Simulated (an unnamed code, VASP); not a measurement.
**One calculation of K2Re2PbF8, two programs**

```
CELL_PARAMETERS angstrom
5.58017 0.00000 0.00000
-2.79008 4.83256 0.00000
-2.79008 1.61085 6.99012
ATOMIC_POSITIONS crystal
Re 0.35572 0.64428 0.06717
Re 0.64428 0.35572 0.93283
K 0.16374 0.83626 0.49123
K 0.83626 0.16374 0.50877
F 0.26954 0.73046 0.80863
F 0.73046 0.26954 0.19137
F 0.28130 0.71870 0.27536
F 0.28130 0.28724 0.27536
F 0.71276 0.71870 0.27536
F 0.71870 0.28130 0.72464
F 0.28724 0.28130 0.72464
F 0.71870 0.71276 0.72464
Pb 0.00000 0.00000 0.00000
```

Alike in both runs: functional r2SCAN; k mesh 5 × 5 × 5; no spin polarisation.

The unnamed code relaxed the structure, and its values are those at the end. VASP's run is a single point on that final structure, the one shown.

|  | VASP | unnamed code |
| --- | --- | --- |
| version | VASP 6.6.1 | unnamed code |
| potentials or method | VASP PAW PBE potentials, release 64 (Re, K_sv, F, Pb_d), cutoff 520 eV | PAW plane waves |
| occupations | fermi-dirac, width 0.1 eV | fermi-dirac |
| valence electrons in the cell | 102 | 118 |

The unnamed code gave:

```
pressure (GPa)                     : 4.3
rms of the force components (eV/Å) : 0.010
```

Question: What did VASP give for the same quantities?

Answer: Pressure (GPa): 5.5; rms of the force components (eV/Å): 0.141.

VASP's potentials were made for PBE, not for r2SCAN. One of these differences is far larger than is usual between the two programs; its cause wasn't traced. VASP's potentials hold 102 valence electrons a cell and the unnamed code's 118, so a difference there can come from the potentials and not from the codes. The unnamed code's warnings: stress scf threshold loose, structure snapped to symmetry.

Spin-orbit coupling is off throughout.
